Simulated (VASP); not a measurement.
**Si21H8Cl2: single point with PBE**

System: Si21H8Cl2, a slab with vacuum.

```
CELL_PARAMETERS angstrom
7.67918 0.00000 0.00000
0.00000 7.67918 0.00000
0.00000 0.00000 21.25550
ATOMIC_POSITIONS crystal
H 0.40939 0.00000 0.04705
H 0.09061 0.00000 0.04705
H 0.90939 0.00000 0.04705
H 0.59061 0.00000 0.04705
H 0.40939 0.50000 0.04705
H 0.09061 0.50000 0.04705
H 0.90939 0.50000 0.04705
H 0.59061 0.50000 0.04705
Si 0.25000 0.00000 0.08777
Si 0.75000 0.00000 0.08777
Si 0.25000 0.50000 0.08777
Si 0.75000 0.50000 0.08777
Si 0.25007 0.24938 0.15058
Si 0.74998 0.24988 0.15087
Si 0.25012 0.75190 0.15546
Si 0.74986 0.75164 0.15535
Si 0.00063 0.25081 0.21088
Si 0.49939 0.25098 0.21069
Si 0.99970 0.76520 0.22278
Si 0.50024 0.76536 0.22277
Si 0.00043 0.01491 0.28274
Si 0.49867 0.01535 0.28262
Si 0.99891 0.49426 0.27816
Si 0.50094 0.49419 0.27782
Si 0.24938 0.09063 0.32652
Si 0.74965 0.09308 0.32592
Si 0.25012 0.37832 0.31968
Si 0.74969 0.37753 0.31850
Si 0.45155 0.30377 0.48985
Cl 0.37348 0.10686 0.55228
Cl 0.52128 0.50302 0.55267
```

```json
{
 "Program": "VASP 6.6.1",
 "Task": "single point",
 "Functional": "PBE",
 "Potentials or basis": "VASP PAW PBE potentials, release 64 (H, Si, Cl)",
 "Cutoff": "400 eV",
 "k mesh": "1 × 1 × 1",
 "Occupations": "fermi-dirac, width 0.05 eV",
 "Spin": "no spin polarisation",
 "Dipole correction": "no",
 "Further INCAR settings": "LREAL = Auto; ALGO = Normal; EDIFF = 1e-06; NBANDS = 74; NELMDL = -8"
}
```

```
Largest force : 1.194 eV/Å
```

Forces in eV/Å, atoms in the order of the input:
```
H   -0.954 -0.077  0.128
H    0.952 -0.079  0.127
H   -0.949 -0.072  0.132
H    0.951 -0.071  0.133
H   -1.000  0.122  0.151
H    1.005  0.125  0.150
H   -1.005  0.124  0.149
H    1.004  0.121  0.145
Si   0.000 -0.096  0.163
Si   0.001 -0.055  0.204
Si  -0.004  0.127  0.287
Si  -0.007  0.124  0.278
Si  -0.009  0.069 -0.138
Si  -0.002  0.044 -0.146
Si  -0.003  0.071  0.107
Si  -0.001  0.079  0.098
Si  -0.028 -0.086  0.107
Si   0.027 -0.102  0.094
Si   0.010 -1.089 -0.491
Si  -0.013 -1.081 -0.503
Si  -0.034 -0.116 -0.755
Si   0.029 -0.111 -0.731
Si   0.092  0.333  0.137
Si  -0.089  0.345  0.150
Si  -0.005  0.164  0.662
Si  -0.015 -0.076  0.628
Si  -0.005  0.522 -0.629
Si   0.011  0.722 -0.573
Si   0.049 -0.004  0.060
Cl  -0.059 -0.002 -0.089
Cl   0.052  0.028 -0.037
```

Levels at points of the mesh, in eV from the Fermi level:
```tsv
k point	band 50	band 51	band 52	band 53	band 54	band 55	band 56	band 57
(0.00, 0.00, 0.00)	-0.75	-0.60	-0.55	-0.14	0.14	0.92	1.04	1.17
```

Wall time 6.1 min on 1 thread of Intel Xeon 8481C, on a shared host, peak memory 0.68 GiB.

Caveat: the k points lie up to 0.82 Å⁻¹ apart, too coarse for converged energies, forces and pressures; there is no dipole correction, which matters where the two faces differ.
